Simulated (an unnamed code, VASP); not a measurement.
Ge2Sb2Te in VASP and in the unnamed code

```
Ge Sb Te
1.0
    -2.11600    2.11600    7.51218
     2.11600   -2.11600    7.51218
     2.11600    2.11600   -7.51218
Ge Sb Te
2 2 1
Direct
  0.59020 0.59020 0.00000
  0.40980 0.40980 0.00000
  0.25000 0.75000 0.50000
  0.75000 0.25000 0.50000
  0.00000 0.00000 0.00000
```

Change from the starting cell: species swapped into the BaCu2As2 type (I4/mmm, No. 139).

Alike in both runs: functional PBE; k mesh 12 × 12 × 12; occupations gaussian, width 0.1 eV; no spin polarisation.

The unnamed code relaxed the structure, and its values are those at the end. VASP's run is a single point on that final structure, the one shown.

|  | VASP | unnamed code |
| --- | --- | --- |
| version | VASP 6.6.1 | unnamed code |
| potentials or method | VASP PAW PBE potentials, release 64 (Ge_d, Sb, Te) | scalar-relativistic, plane waves, PAW |
| plane-wave cutoff (eV) | 520 | 420 |
| valence electrons in the cell | 44 | 74 |

```tsv
	VASP	unnamed code	unnamed code less VASP
gap on the k mesh at the Fermi level (eV)	none	none	-
pressure (GPa)	0.0	0.0	+0.01
```

A gap of «none» marks a metal or a gap that the smearing closes. The functional is the same, so the differences come from potentials, cutoffs and numerics. VASP's potentials hold 44 valence electrons a cell and the unnamed code's 74, so a difference there can come from the potentials and not from the codes.

Neither program's run includes spin-orbit coupling.

Time and hardware:

- unnamed code: 8.6 min of wall time on 1 thread of an AMD EPYC (Zen 3), started by `dft run input.yaml --threads 1 --pin off --max-ram 2560MiB --backend cpu --events-out ev --progress --plain --runs-dir out`.

Each time is that of a single run on a host shared with other jobs, which can slow it. The unnamed code's time covers its whole relaxation, of 4 steps. The unnamed code was a development build. These times show the scale of the cost.
